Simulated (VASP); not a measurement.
# TaN (Fm-3m) in VASP: further runs

Runs on TaN. Level: PBE. Tasks: relaxation of cell and atoms, single point.

Program: VASP 6.6.1. These are calculated values, not measurements. Logs are shortened: lines on timing, memory, paths and dates and some standing lists are left out, and cuts for length are marked.

### Step 1. The cell of the first run

It takes space group Fm-3m (No. 225, cubic). Conventional cell: a = 4.390 Å, b = 4.390 Å, c = 4.390 Å, α = 90.00°, β = 90.00°, γ = 90.00°. Within 2.9 Å of Ta (site symmetry m-3m) lie 6 N at 2.19 Å. N (site symmetry m-3m) has 6 Ta at 2.19 Å within 2.9 Å.

### Step 2. Relaxation of cell and atoms, PBE

Input file INCAR:

```
PREC = Accurate
ENCUT = 600
EDIFF = 1E-7
ISMEAR = 0
SIGMA = 0.1
LREAL = False
LASPH = True
NELM = 120
ALGO = Normal
ISIF = 3
LWAVE = False
LCHARG = False
GGA = PE
IBRION = 2
NSW = 100
EDIFFG = -0.002
GGA_COMPAT = False
NELMIN = 4
```

Input file KPOINTS:

```
regular mesh
0
Gamma
  16 16 16
```

Input file POSCAR:

```
TaN
1.0
    0.0000000000      2.1950000000      2.1950000000
    2.1950000000      0.0000000000      2.1950000000
    2.1950000000      2.1950000000      0.0000000000
Ta N
1 1
Direct
    0.0000000000      0.0000000000      0.0000000000
    0.5000000000      0.5000000000      0.5000000000
```

Potentials or basis: VASP PAW PBE potentials, release 64 (Ta_pv, N).

Started as:

```
$ cat potpaw_PBE.64/Ta_pv/POTCAR potpaw_PBE.64/N/POTCAR > POTCAR
$ mpirun -np 1 vasp_std > vasp.out
```

OUTCAR:

```text
PREC = Accurate
   ENCUT = 600
   EDIFF = 1E-7
   ISMEAR = 0
   LREAL = False
   LASPH = True
   NELM = 120
   ISIF = 3
   GGA = PE
   IBRION = 2
   NSW = 100
   EDIFFG = -0.002
   NELMIN = 4

 ion  position               nearest neighbor table
   1  0.000  0.000  0.000-   2 2.19   2 2.19   2 2.19   2 2.19   2 2.19   2 2.19
   2  0.500  0.500  0.500-   1 2.19   1 2.19   1 2.19   1 2.19   1 2.19   1 2.19

  LATTYP: Found a face centered cubic cell.
 ALAT       =     4.3900000000

  Lattice vectors:

 A1 = (   0.0000000000,   2.1950000000,   2.1950000000)
 A2 = (   2.1950000000,   0.0000000000,   2.1950000000)
 A3 = (   2.1950000000,   2.1950000000,   0.0000000000)

Analysis of symmetry for initial positions (statically):
=====================================================================
 Subroutine PRICEL returns:
 Original cell was already a primitive cell.

 Routine SETGRP: Setting up the symmetry group for a
 face centered cubic supercell.

 Subroutine GETGRP returns: Found 48 space group operations
 (whereof 48 operations were pure point group operations)
 out of a pool of 48 trial point group operations.

The static configuration has the point symmetry O_h .

Analysis of symmetry for dynamics (positions and initial velocities):
=====================================================================
 Subroutine PRICEL returns:
 Original cell was already a primitive cell.

 Routine SETGRP: Setting up the symmetry group for a
 face centered cubic supercell.

 Subroutine GETGRP returns: Found 48 space group operations
 (whereof 48 operations were pure point group operations)
 out of a pool of 48 trial point group operations.

The dynamic configuration has the point symmetry O_h .

 Subroutine INISYM returns: Found 48 space group operations
 (whereof 48 operations are pure point group operations),
 and found     1 'primitive' translations

----------------------------------------------------------------------------------------

                                     Primitive cell

  volume of cell :      21.1511

  direct lattice vectors                    reciprocal lattice vectors
     0.000000000  2.195000000  2.195000000    -0.227790433  0.227790433  0.227790433
     2.195000000  0.000000000  2.195000000     0.227790433 -0.227790433  0.227790433
     2.195000000  2.195000000  0.000000000     0.227790433  0.227790433 -0.227790433

  length of vectors
     3.104198769  3.104198769  3.104198769     0.394544603  0.394544603  0.394544603

  position of ions in fractional coordinates (direct lattice)
     0.000000000  0.000000000  0.000000000
     0.500000000  0.500000000  0.500000000

  ion indices of the primitive-cell ions
   primitive index   ion index
                 1           1
                 2           2

----------------------------------------------------------------------------------------

 KPOINTS: regular mesh

Automatic generation of k-mesh.
 Grid dimensions read from file:
 generate k-points for:   16   16   16

 Generating k-lattice:

  Cartesian coordinates                     Fractional coordinates (reciprocal lattice)
    -0.014236902  0.014236902  0.014236902     0.062500000  0.000000000  0.000000000
     0.014236902 -0.014236902  0.014236902     0.000000000  0.062500000  0.000000000
     0.014236902  0.014236902 -0.014236902     0.000000000  0.000000000  0.062500000

  Length of vectors
     0.024659038  0.024659038  0.024659038

  Shift w.r.t. Gamma in fractional coordinates (k-lattice)
     0.000000000  0.000000000  0.000000000

 Subroutine IBZKPT returns following result:
 ===========================================

 Found    145 irreducible k-points:

 Following reciprocal coordinates:
            Coordinates               Weight
  0.000000  0.000000  0.000000      1.000000
  0.062500  0.000000  0.000000      8.000000
  0.125000  0.000000  0.000000      8.000000
  0.187500  0.000000  0.000000      8.000000
  0.250000  0.000000  0.000000      8.000000
  0.312500  0.000000  0.000000      8.000000
[... 16 lines left out ...]
 -0.125000  0.062500  0.000000     24.000000
 -0.062500  0.062500  0.000000     12.000000
 [... further k-points ...]
   k-points           NKPTS =    145   k-points in BZ     NKDIM =    145   number of bands    NBANDS=     12
   number of dos      NEDOS =    301   number of ions     NIONS =      2
   total plane-waves  NPLWV =  21952
   dimension x,y,z NGX =    28 NGY =   28 NGZ =   28
   dimension x,y,z NGXF=    56 NGYF=   56 NGZF=   56
   ions per type =               1   1
   NGX,Y,Z   is equivalent  to a cutoff of  15.00, 15.00, 15.00 a.u.
   NGXF,Y,Z  is equivalent  to a cutoff of  29.99, 29.99, 29.99 a.u.
 SYSTEM =  unknown system
   PREC   = accura    normal or accurate (medium, high low for compatibility)
   ISTART =      0    job   : 0-new  1-cont  2-samecut
   ICHARG =      2    charge: 1-file 2-atom 10-const
   ISPIN  =      1    spin polarized calculation?
   LNONCOLLINEAR =      F non collinear calculations
   LSORBIT =      F    spin-orbit coupling
   LASPH  =      T    aspherical Exc in radial PAW
   ENCUT  =  600.0 eV  44.10 Ry    6.64 a.u.   6.20  6.20  6.20*2*pi/ulx,y,z
   NELM   =    120;   NELMIN=  4; NELMDL= -5     # of ELM steps
   EDIFF  = 0.1E-06   stopping-criterion for ELM
   LREAL  =      F    real-space projection
   EDIFFG = -.2E-02   stopping-criterion for IOM
   NSW    =    100    number of steps for IOM
   IBRION =      2    ionic relax: 0-MD 1-quasi-New 2-CG
   NFREE  =      1    steps in history (QN), initial steepest desc. (CG)
   ISIF   =      3    stress and relaxation
   ISYM   =      2    0-nonsym 1-usesym 2-fastsym
   POTIM  = 0.5000    time-step for ionic-motion
   TEBEG  =    0.0;   TEEND  =   0.0 temperature during run
   PSTRESS=    0.0 pullay stress
   NELECT =      16.0000    total number of electrons
   NUPDOWN=      -1.0000    fix difference up-down
   EMIN   =  10.00;   EMAX   =-10.00  energy-range for DOS
   EFERMI =   0.00;   METHOD = LEGACY
   ISMEAR =     0;   SIGMA  =   0.10  broadening in eV -4-tet -1-fermi 0-gaus
   EFERMI_NEDOS =   21; number of points for ismear=-14 and -15
   IALGO  =     38    algorithm
   IMIX   =      4    mixing-type and parameters
     AMIX     =   0.40;   BMIX     =  1.00
     AMIX_MAG =   1.60;   BMIX_MAG =  1.00
  volume/ion in A,a.u.               =      10.58        71.37
  Fermi-wavevector in a.u.,A,eV,Ry     =   1.491662  2.818832 30.273701  2.225054
  Thomas-Fermi vector in A             =   2.604288
   LORBIT       =      0    0 simple, 1 ext, 2 COOP (PROOUT), +10 PAW based schemes
   GGA     = PE    functional components
   LHFCALC =     F    Hartree Fock is set to
   AEXX    =    0.0000 exact exchange contribution
   IVDW    =     0    specifies the selected vdW correction
   LEPSILON=     F    determine dielectric tensor
   LRPA    =     F    only Hartree local field effects (RPA)
 conjugate gradient relaxation of ions
 non-spin polarized calculation
 Gauss-broadening in eV      SIGMA  =   0.10
  energy-cutoff  :      600.00
  volume of cell :       21.15
 maximum number of plane-waves:       725
 NGX is ok and might be reduce to    28

--------------------------------------- Ionic step        1  -------------------------------------------

 number of electron      16.0000000 magnetization

 Free energy of the ion-electron system (eV)
  ---------------------------------------------------
  ext. energy  EPLUGINS =         0.00000000
  ---------------------------------------------------
  free energy    TOTEN  =       -21.81850247 eV

  energy without entropy =      -21.81282779  energy(sigma->0) =      -21.81566513

------------------------ aborting loop because EDIFF is reached ----------------------------------------

  FORCE on cell =-STRESS in cart. coord.  units (eV):
  Direction    XX          YY          ZZ          XY          YZ          ZX
  --------------------------------------------------------------------------------------
  -------------------------------------------------------------------------------------
  Total        0.9426006      0.9426006      0.9426006     -0.0000000     -0.0000000     -0.0000000
  in kB       71.4010733     71.4010733     71.4010733     -0.0000000     -0.0000000     -0.0000000
  external PRESSURE =      71.4010733 kB  Pullay stress =       0.0000000 kB
[... 89 lines left out ...]
  FREE ENERGIE OF THE ION-ELECTRON SYSTEM (eV)
  ---------------------------------------------------
  free  energy   TOTEN  =       -21.8281317271 eV

  energy  without entropy=      -21.8223318975  energy(sigma->0) =      -21.82523181

[... ionic steps 4 to 9 ...]

--------------------------------------- Ionic step       10  -------------------------------------------

 number of electron      15.9999999 magnetization

------------------------ aborting loop because EDIFF is reached ----------------------------------------
[... 67 lines left out ...]
--------------------------------------- Ionic step       12  -------------------------------------------

 number of electron      15.9999999 magnetization

 Free energy of the ion-electron system (eV)
  ---------------------------------------------------
  ext. energy  EPLUGINS =         0.00000000
  ---------------------------------------------------
  free energy    TOTEN  =       -21.82813432 eV

  energy without entropy =      -21.82233695  energy(sigma->0) =      -21.82523564

 E-fermi :   9.3661     XC(G=0): -13.3532

 val. band max:        9.3575718617   @ k =  -0.2500   0.3750   0.1250
 cond. band min:       9.3713615112   @ k =  -0.3125   0.3125   0.1250
 fundamental gap:      0.0137896495
 Fermi energy:         9.3660838695

 k-point     1 :       0.0000    0.0000    0.0000
  band No.  band energies     occupation
      1     -26.4324      2.00000
      2     -26.4324      2.00000
      3     -26.4324      2.00000
      4      -9.3647      2.00000
      5       5.5905      2.00000
      6       5.5905      2.00000
      7       5.5905      2.00000
      8       7.3099      2.00000
      9       7.3099      2.00000
     10       7.3099      2.00000
     11       9.4346      0.33290
     12       9.4346      0.33289
[... 331 lines left out ...]
 k-point    24 :      -0.0625    0.0625    0.0000
  band No.  band energies     occupation
      1     -26.5110      2.00000
      2     -26.4533      2.00000
      3     -26.4345      2.00000
      4      -9.1242      2.00000
      5       4.3954      2.00000
      6       4.7233      2.00000
      7       5.0588      2.00000
      8       7.4813      2.00000
      9       7.6906      2.00000
     10       7.9954      2.00000
     11       9.8317      0.00000
     12      10.6853      0.00000

 [... further k-points ...]

------------------------ aborting loop because EDIFF is reached ----------------------------------------

  FORCE on cell =-STRESS in cart. coord.  units (eV):
  Direction    XX          YY          ZZ          XY          YZ          ZX
  --------------------------------------------------------------------------------------
  -------------------------------------------------------------------------------------
  Total        0.0039212      0.0039212      0.0039212     -0.0000000     -0.0000000      0.0000000
  in kB        0.2909776      0.2909776      0.2909776     -0.0000000     -0.0000000      0.0000000
  external PRESSURE =       0.2909776 kB  Pullay stress =       0.0000000 kB
[... 17 lines left out ...]
  FREE ENERGIE OF THE ION-ELECTRON SYSTEM (eV)
  ---------------------------------------------------
  free  energy   TOTEN  =       -21.8281343249 eV

  energy  without entropy=      -21.8223369458  energy(sigma->0) =      -21.82523564

 reached required accuracy - stopping structural energy minimisation
```

It took 4.1 min on 1 thread of Intel Xeon 8481C, shared host; peak memory 0.21 GiB.

Results:

```
Free energy                           : -21.8281 eV
Relaxed volume                        : 10.80 Å³/atom
Relaxed cell                          : a = 3.126 Å, b = 3.126 Å, c = 3.126 Å, α = 60.00°, β = 60.00°, γ = 60.00°
Space group after relaxing (to 0.1 Å) : Fm-3m (No. 225)
Energy gained by relaxing             : 4.8 meV/atom
Ionic steps                           : 12
Pressure after relaxing               : 0.0 GPa
Band gap on the k mesh                : zero (bands 8 and 9 overlap by 3.92 eV)
```

The path:
```tsv
step	energy change (eV)	largest force (eV/Å)	pressure (GPa)	volume (Å³)
1	0.0000	0.0000	7.14	21.15
2	0.0373	0.0000	-13.91	22.63
3	-0.0096	0.0000	-0.10	21.60
4	-0.0096	0.0000	0.03	21.59
5	-0.0096	0.0000	0.03	21.59
6	-0.0096	0.0000	0.03	21.59
7	-0.0096	0.0000	0.03	21.59
8	-0.0096	0.0000	0.03	21.59
9	-0.0096	0.0000	0.03	21.59
10	-0.0096	0.0000	0.03	21.59
11	-0.0096	0.0000	0.03	21.59
12	-0.0096	0.0000	0.03	21.59
```

Final structure:
```cif
data_structure
_symmetry_space_group_name_H-M 'P 1'
_symmetry_Int_Tables_number 1
_cell_length_a 3.1256
_cell_length_b 3.1256
_cell_length_c 3.1256
_cell_angle_alpha 60.000
_cell_angle_beta 60.000
_cell_angle_gamma 60.000
_cell_volume 21.59
loop_
_atom_site_label
_atom_site_type_symbol
_atom_site_fract_x
_atom_site_fract_y
_atom_site_fract_z
_atom_site_occupancy
Ta1 Ta 0.00000 0.00000 0.00000 1
N1 N 0.50000 0.50000 0.50000 1
```

Caveat: the highest band is partly filled, so the run has too few bands; spin-orbit coupling is left out, which moves the levels of the heavy elements.

### Step 3. Single point, PBE

Input file INCAR:

```
PREC = Accurate
ENCUT = 600
EDIFF = 1E-6
ISMEAR = 0
SIGMA = 0.1
LREAL = F
LASPH = T
NELM = 120
ALGO = Normal
ISIF = 2
LWAVE = F
LCHARG = T
GGA = PE
LELF = T
LVHAR = T
NBANDS = 15
GGA_COMPAT = F
```

Input file KPOINTS:

```
regular mesh
0
Gamma
  8 8 8
```

POSCAR is that of step 2.

Potentials or basis: VASP PAW PBE potentials, release 64 (Ta_pv, N).

Started as:

```
$ cat potpaw_PBE.64/Ta_pv/POTCAR potpaw_PBE.64/N/POTCAR > POTCAR
$ mpirun -np 1 vasp_std > vasp.out
```

It took 26 s on 1 thread of Intel Xeon 8481C, shared host; peak memory 0.17 GiB.

It converged, with:

```
Free energy            : -21.7954 eV
Pressure               : 7.3 GPa
Band gap on the k mesh : zero (bands 8 and 9 overlap by 4.04 eV)
```

Levels at points of the mesh, in eV from the Fermi level:
```tsv
k point	band 4	band 5	band 6	band 7	band 8	band 9	band 10	band 11	band 12	band 13
(0.00, 0.00, 0.00)	-18.96	-3.90	-3.90	-3.90	-2.17	-2.17	-2.17	0.01	0.01	1.51
(0.50, 0.00, 0.00)	-15.91	-10.48	-7.67	-7.67	1.87	1.87	1.96	3.79	7.54	7.54
(0.50, 0.50, 0.00)	-17.71	-6.71	-5.56	-4.71	-4.71	2.08	3.52	3.52	4.54	6.82
```

Caveat: the cell stands under pressure; spin-orbit coupling is left out, which moves the levels of the heavy elements.

The gap in the log of VASP goes by the Fermi energy; the results here count the filled bands.